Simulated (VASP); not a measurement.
# Hf2Si (P6/mmm) in VASP: relaxation of cell and atoms with r2SCAN

Aim: the relaxation of cell and atoms of Hf2Si with r2SCAN.

Everything below comes from runs of VASP 6.6.1. Logs are shortened: lines on timing, memory, paths and dates and some standing lists are left out, and cuts for length are marked.

## Step 1: The cell of the first run

The structure is hexagonal, space group P6/mmm (No. 191). Conventional cell: a = 4.738 Å, b = 4.738 Å, c = 2.820 Å, α = 90.00°, β = 90.00°, γ = 120.00°. Hf (site symmetry -6m2) has 5 Hf at 2.74 to 2.82 Å and 6 Si at 3.08 Å within 3.6 Å. Si (site symmetry 6/mmm) has 2 Si at 2.82 Å and 12 Hf at 3.08 Å within 3.7 Å.

## Step 2: Relaxation of cell and atoms, r2SCAN

Input file POSCAR:

```
Hf2Si
1.0
    4.7378068667      0.0000000000      0.0000000000
   -2.3689034333      4.1030611048      0.0000000000
    0.0000000000      0.0000000000      2.8200254958
Hf Si
2 1
Direct
    0.3333333333      0.6666666667      0.5000000000
    0.6666666667      0.3333333333      0.5000000000
    0.0000000000      0.0000000000      0.0000000000
```

Input file INCAR.step1:

```
SYSTEM = Hf2Si
PREC = Accurate ; ENCUT = 600
ISMEAR = 0 ; SIGMA = 0.1
LREAL = .False. ; LASPH = .True.
NELM = 80 ; GGA = PE
ALGO = Normal ; EDIFF = 1E-4
LWAVE = .True. ; LCHARG = .False.
```

Input file INCAR.step2:

```
SYSTEM = Hf2Si
PREC = Accurate ; ENCUT = 600
EDIFF = 1E-7 ; ISMEAR = 0
SIGMA = 0.1 ; LREAL = .False.
LASPH = .True. ; NELM = 80
ALGO = Normal ; ISIF = 3
LWAVE = .False. ; LCHARG = .False.
METAGGA = R2SCAN ; LMIXTAU = .True.
IBRION = 2 ; NSW = 100
EDIFFG = -0.01 ; ISTART = 1
```

Input file KPOINTS:

```
regular mesh
0
Gamma
  12 12 16
  0 0 0
```

Potentials or basis: VASP PAW PBE potentials, release 64 (Hf_pv, Si).

Launch:

```
cat potpaw_PBE.64/Hf_pv/POTCAR potpaw_PBE.64/Si/POTCAR > POTCAR
cp INCAR.step1 INCAR
mpirun -np 1 vasp_std > vasp.out
cp INCAR.step2 INCAR
mpirun -np 1 vasp_std > vasp.out
```

OUTCAR:

```text
SYSTEM = Hf2Si
   PREC = Accurate
   ENCUT = 600
   EDIFF = 1E-7
   ISMEAR = 0
   LREAL = .False.
   LASPH = .True.
   NELM = 80
   ISIF = 3
   METAGGA = R2SCAN
   IBRION = 2
   NSW = 100
   EDIFFG = -0.01
   ISTART = 1

 ion  position               nearest neighbor table
   1  0.333  0.667  0.500-   2 2.74   2 2.74   2 2.74   3 3.08   3 3.08   3 3.08   3 3.08   3 3.08
                             3 3.08
   2  0.667  0.333  0.500-   1 2.74   1 2.74   1 2.74   3 3.08   3 3.08   3 3.08   3 3.08   3 3.08
                             3 3.08
   3  0.000  0.000  0.000-   1 3.08   2 3.08   1 3.08   2 3.08   1 3.08   1 3.08   2 3.08   2 3.08
                             2 3.08   2 3.08   1 3.08   1 3.08

  LATTYP: Found a hexagonal cell.
 ALAT       =     4.7378068667
 C/A-ratio  =     0.5952174867

  Lattice vectors:

 A1 = (   4.7378068667,   0.0000000000,   0.0000000000)
 A2 = (  -2.3689034333,   4.1030611048,   0.0000000000)
 A3 = (   0.0000000000,   0.0000000000,   2.8200254958)

Analysis of symmetry for initial positions (statically):
=====================================================================
 Subroutine PRICEL returns:
 Original cell was already a primitive cell.

 Routine SETGRP: Setting up the symmetry group for a
 hexagonal supercell.

 Subroutine GETGRP returns: Found 24 space group operations
 (whereof 24 operations were pure point group operations)
 out of a pool of 24 trial point group operations.

The static configuration has the point symmetry D_6h.

Analysis of symmetry for dynamics (positions and initial velocities):
=====================================================================
 Subroutine PRICEL returns:
 Original cell was already a primitive cell.

 Routine SETGRP: Setting up the symmetry group for a
 hexagonal supercell.

 Subroutine GETGRP returns: Found 24 space group operations
 (whereof 24 operations were pure point group operations)
 out of a pool of 24 trial point group operations.

The dynamic configuration has the point symmetry D_6h.

 Subroutine INISYM returns: Found 24 space group operations
 (whereof 24 operations are pure point group operations),
 and found     1 'primitive' translations

----------------------------------------------------------------------------------------

                                     Primitive cell

  volume of cell :      54.8199

  direct lattice vectors                    reciprocal lattice vectors
     4.737806867  0.000000000  0.000000000     0.211068122  0.121860237  0.000000000
    -2.368903433  4.103061105  0.000000000     0.000000000  0.243720475  0.000000000
     0.000000000  0.000000000  2.820025496     0.000000000  0.000000000  0.354606723

  length of vectors
     4.737806867  4.737806867  2.820025496     0.243720475  0.243720475  0.354606723

  position of ions in fractional coordinates (direct lattice)
     0.333333333  0.666666667  0.500000000
     0.666666667  0.333333333  0.500000000
     0.000000000  0.000000000  0.000000000

  ion indices of the primitive-cell ions
   primitive index   ion index
                 1           1
                 2           2
                 3           3

----------------------------------------------------------------------------------------

 KPOINTS: regular mesh

Automatic generation of k-mesh.
 Grid dimensions read from file:
 generate k-points for:   12   12   16

 Generating k-lattice:

  Cartesian coordinates                     Fractional coordinates (reciprocal lattice)
     0.017589010  0.010155020  0.000000000     0.083333333  0.000000000  0.000000000
     0.000000000  0.020310040  0.000000000     0.000000000  0.083333333  0.000000000
     0.000000000  0.000000000  0.022162920     0.000000000  0.000000000  0.062500000

  Length of vectors
     0.020310040  0.020310040  0.022162920

  Shift w.r.t. Gamma in fractional coordinates (k-lattice)
     0.000000000  0.000000000  0.000000000

 Subroutine IBZKPT returns following result:
 ===========================================

 Found    171 irreducible k-points:

 Following reciprocal coordinates:
            Coordinates               Weight
  0.000000  0.000000  0.000000      1.000000
  0.083333  0.000000  0.000000      6.000000
  0.166667  0.000000  0.000000      6.000000
  0.250000  0.000000  0.000000      6.000000
  0.333333  0.000000  0.000000      6.000000
  0.416667  0.000000  0.000000      6.000000
[... 16 lines left out ...]
  0.250000  0.000000  0.062500     12.000000
  0.333333  0.000000  0.062500     12.000000
 [... further k-points ...]
   k-points           NKPTS =    171   k-points in BZ     NKDIM =    171   number of bands    NBANDS=     16
   number of dos      NEDOS =    301   number of ions     NIONS =      3
   total plane-waves  NPLWV =  38400
   dimension x,y,z NGX =    40 NGY =   40 NGZ =   24
   dimension x,y,z NGXF=    80 NGYF=   80 NGZF=   48
   ions per type =               2   1
   NGX,Y,Z   is equivalent  to a cutoff of  14.04, 14.04, 14.15 a.u.
   NGXF,Y,Z  is equivalent  to a cutoff of  28.07, 28.07, 28.30 a.u.
 SYSTEM =  Hf2Si
   PREC   = accura    normal or accurate (medium, high low for compatibility)
   ISTART =      1    job   : 0-new  1-cont  2-samecut
   ICHARG =      0    charge: 1-file 2-atom 10-const
   ISPIN  =      1    spin polarized calculation?
   LNONCOLLINEAR =      F non collinear calculations
   LSORBIT =      F    spin-orbit coupling
   LASPH  =      T    aspherical Exc in radial PAW
   ENCUT  =  600.0 eV  44.10 Ry    6.64 a.u.   9.46  9.46  5.63*2*pi/ulx,y,z
   NELM   =     80;   NELMIN=  2; NELMDL=  0     # of ELM steps
   EDIFF  = 0.1E-06   stopping-criterion for ELM
   LREAL  =      F    real-space projection
   EDIFFG = -.1E-01   stopping-criterion for IOM
   NSW    =    100    number of steps for IOM
   IBRION =      2    ionic relax: 0-MD 1-quasi-New 2-CG
   NFREE  =      1    steps in history (QN), initial steepest desc. (CG)
   ISIF   =      3    stress and relaxation
   ISYM   =      2    0-nonsym 1-usesym 2-fastsym
   POTIM  = 0.5000    time-step for ionic-motion
   TEBEG  =    0.0;   TEEND  =   0.0 temperature during run
   PSTRESS=    0.0 pullay stress
   NELECT =      24.0000    total number of electrons
   NUPDOWN=      -1.0000    fix difference up-down
   EMIN   =  10.00;   EMAX   =-10.00  energy-range for DOS
   EFERMI =   0.00;   METHOD = LEGACY
   ISMEAR =     0;   SIGMA  =   0.10  broadening in eV -4-tet -1-fermi 0-gaus
   EFERMI_NEDOS =   21; number of points for ismear=-14 and -15
   IALGO  =     38    algorithm
   IMIX   =      4    mixing-type and parameters
     AMIX     =   0.40;   BMIX     =  1.00
     AMIX_MAG =   1.60;   BMIX_MAG =  1.00
  volume/ion in A,a.u.               =      18.27       123.31
  Fermi-wavevector in a.u.,A,eV,Ry     =   1.243080  2.349081 21.024378  1.545248
  Thomas-Fermi vector in A             =   2.377407
   LORBIT       =      0    0 simple, 1 ext, 2 COOP (PROOUT), +10 PAW based schemes
   METAGGA = R2SCAN    functional components
   LHFCALC =     F    Hartree Fock is set to
   AEXX    =    0.0000 exact exchange contribution
   IVDW    =     0    specifies the selected vdW correction
   LEPSILON=     F    determine dielectric tensor
   LRPA    =     F    only Hartree local field effects (RPA)
 conjugate gradient relaxation of ions
 non-spin polarized calculation
 Gauss-broadening in eV      SIGMA  =   0.10
  energy-cutoff  :      600.00
  volume of cell :       54.82
 maximum number of plane-waves:      1851
 NGX is ok and might be reduce to    40

--------------------------------------- Ionic step        1  -------------------------------------------

 number of electron      24.0000000 magnetization

 Free energy of the ion-electron system (eV)
  ---------------------------------------------------
  ext. energy  EPLUGINS =         0.00000000
  ---------------------------------------------------
  free energy    TOTEN  =       -98.26391809 eV

  energy without entropy =      -98.25119935  energy(sigma->0) =      -98.25755872

------------------------ aborting loop because EDIFF is reached ----------------------------------------

  FORCE on cell =-STRESS in cart. coord.  units (eV):
  Direction    XX          YY          ZZ          XY          YZ          ZX
  --------------------------------------------------------------------------------------
  -------------------------------------------------------------------------------------
  Total       -0.1045380     -0.1045380     -0.0091830     -0.0000000     -0.0000000      0.0000000
  in kB       -3.0552476     -3.0552476     -0.2683844     -0.0000000     -0.0000000      0.0000000
  external PRESSURE =      -2.1262932 kB  Pullay stress =       0.0000000 kB
[... 207 lines left out ...]
  energy  without entropy=      -98.2512923402  energy(sigma->0) =      -98.25767072

--------------------------------------- Ionic step        7  -------------------------------------------

 number of electron      24.0000000 magnetization

 Free energy of the ion-electron system (eV)
  ---------------------------------------------------
  ext. energy  EPLUGINS =         0.00000000
  ---------------------------------------------------
  free energy    TOTEN  =       -98.26406239 eV

  energy without entropy =      -98.25126087  energy(sigma->0) =      -98.25766163

 E-fermi :   6.7572     XC(G=0): -12.4932

 val. band max:        6.7550668061   @ k =   0.4167   0.1667   0.5000
 cond. band min:       6.7607221720   @ k =   0.3333   0.2500   0.1875
 fundamental gap:      0.0056553659
 Fermi energy:         6.7571613207

 k-point     1 :       0.0000    0.0000    0.0000
  band No.  band energies     occupation
      1     -25.3376      2.00000
      2     -25.3376      2.00000
      3     -24.2638      2.00000
      4     -24.2638      2.00000
      5     -24.1891      2.00000
      6     -23.9503      2.00000
[... 8 lines left out ...]
     15      10.7521      0.00000
     16      10.7521      0.00000
[... 420 lines left out ...]
  band No.  band energies     occupation
      1     -25.4078      2.00000
      2     -25.1709      2.00000
      3     -24.4415      2.00000
      4     -24.1916      2.00000
      5     -24.1698      2.00000
      6     -24.0505      2.00000
[... 8 lines left out ...]
     15       9.8061      0.00000
     16      10.4192      0.00000

 [... further k-points ...]

------------------------ aborting loop because EDIFF is reached ----------------------------------------

  FORCE on cell =-STRESS in cart. coord.  units (eV):
  Direction    XX          YY          ZZ          XY          YZ          ZX
  --------------------------------------------------------------------------------------
  -------------------------------------------------------------------------------------
  Total       -0.0026415     -0.0026415     -0.0105712     -0.0000000      0.0000000      0.0000000
  in kB       -0.0773644     -0.0773644     -0.3096073     -0.0000000      0.0000000      0.0000000
  external PRESSURE =      -0.1547787 kB  Pullay stress =       0.0000000 kB
[... 18 lines left out ...]
  FREE ENERGIE OF THE ION-ELECTRON SYSTEM (eV)
  ---------------------------------------------------
  free  energy   TOTEN  =       -98.2640623937 eV

  energy  without entropy=      -98.2512608699  energy(sigma->0) =      -98.25766163

 reached required accuracy - stopping structural energy minimisation
```

Wall time 53 min (1 thread of Oxide Virtual Turin-like, shared host); peak memory 0.32 GiB.

Results:

```yaml
Free_energy: -98.2641 eV
Relaxed_volume: 18.23 Å³/atom
Relaxed_cell: a = 4.732 Å, b = 4.732 Å, c = 2.822 Å, α = 90.00°, β = 90.00°, γ = 120.00°
Space_group_after_relaxing_to_0.1_Å: P6/mmm (No. 191)
Energy_gained_by_relaxing: 0.0 meV/atom
Ionic_steps: 7
Pressure_after_relaxing: 0.0 GPa
Band_gap_on_the_k_mesh: zero (bands 12 and 13 overlap by 0.98 eV)
```

Step by step:
```csv
step,energy change (eV),largest force (eV/Å),pressure (GPa),volume (Å³)
1,0.0000,0.0000,-0.21,54.82
2,-0.0001,0.0000,0.15,54.63
3,-0.0001,0.0000,0.05,54.68
4,-0.0001,0.0000,0.05,54.68
5,-0.0001,0.0000,-0.10,54.75
6,-0.0001,0.0000,0.03,54.69
7,-0.0001,0.0000,-0.02,54.70
```

Final structure:
```xyz
3
Lattice="4.7316 0.0000 0.0000 -2.3658 4.0976 0.0000 0.0000 0.0000 2.8215" Properties=species:S:1:pos:R:3 pbc="T T T"
Hf    0.0000    2.7318    1.4108
Hf    2.3658    1.3659    1.4108
Si    4.7316    0.0000    0.0000
```

Levels at points of the mesh, in eV from the Fermi level:
```tsv
k point	band 8	band 9	band 10	band 11	band 12	band 13	band 14	band 15	band 16
(0.00, 0.00, 0.00)	-4.03	-4.03	-3.09	-0.98	0.36	0.36	0.67	3.99	3.99
(0.50, 0.00, 0.00)	-6.64	-3.44	-3.43	-1.20	-0.61	-0.23	2.88	3.37	3.47
(0.00, 0.00, 0.50)	-6.22	-2.62	-2.62	-1.58	-1.58	0.17	0.17	2.42	2.42
(0.50, 0.00, 0.50)	-4.94	-4.22	-2.77	-1.48	-0.02	0.01	1.03	2.46	4.04
```

Caveat: the PAW data sets were made with another functional, which shifts forces and pressure a little; spin-orbit coupling is left out, which moves the levels of the heavy elements.
